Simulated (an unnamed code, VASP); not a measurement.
**C in VASP and in the unnamed code**

```
CELL_PARAMETERS angstrom
0.00000 1.41918 -3.28297
-2.45809 0.00000 0.00000
2.04841 9.69773 2.18865
ATOMIC_POSITIONS crystal
C 0.27800 0.32219 0.86663
C 0.74467 0.65553 0.06663
C 0.87800 0.32219 0.26663
C 0.01134 0.98886 0.46663
C 0.14467 0.65553 0.66663
C 0.78866 0.21114 0.13337
C 0.92200 0.87781 0.33337
C 0.05533 0.54447 0.53337
C 0.18866 0.21114 0.73337
C 0.32200 0.87781 0.93337
```

Alike in both runs: task single point; functional PBEsol; dispersion D3(BJ); k mesh 8 × 11 × 3; occupations gaussian, width 0.05 eV; no spin polarisation.

|  | VASP | unnamed code |
| --- | --- | --- |
| version | VASP 6.6.1 | unnamed code |
| potentials or method | VASP PAW PBE potentials, release 64 (C) | scalar-relativistic, plane waves, PAW |
| plane-wave cutoff (eV) | 520 | 520 |
| valence electrons in the cell | 40 | 40 |

```csv
,VASP,unnamed code,unnamed code less VASP
gap on the k mesh at the Fermi level (eV),none,none,-
pressure (GPa),-1.9,-2.6,-0.71
"traceless stress, the component that is largest in VASP (GPa)",-10.03,-10.02,+0.013
rms of the force components (eV/Å),0.841,0.841,+0.0004
```

VASP's potentials were made for PBE, not for PBEsol, and the unnamed code warns of the same on its side. Atom by atom the forces differ by 0.017 eV/Å (rms over components). A gap of «none» marks a metal or a gap that the smearing closes.

How long it took:

- unnamed code: 34 s of wall time on 2 threads of an Arm Neoverse N1, started by `dft run input.yaml --threads 2 --pin off --max-ram 4096MiB --backend cpu --events-out ev --progress --plain --runs-dir out`.

Each time is that of a single run on a shared host, so it is rough. A time includes anything else that the run computed. The unnamed code was a development build. These times show the scale of the cost.
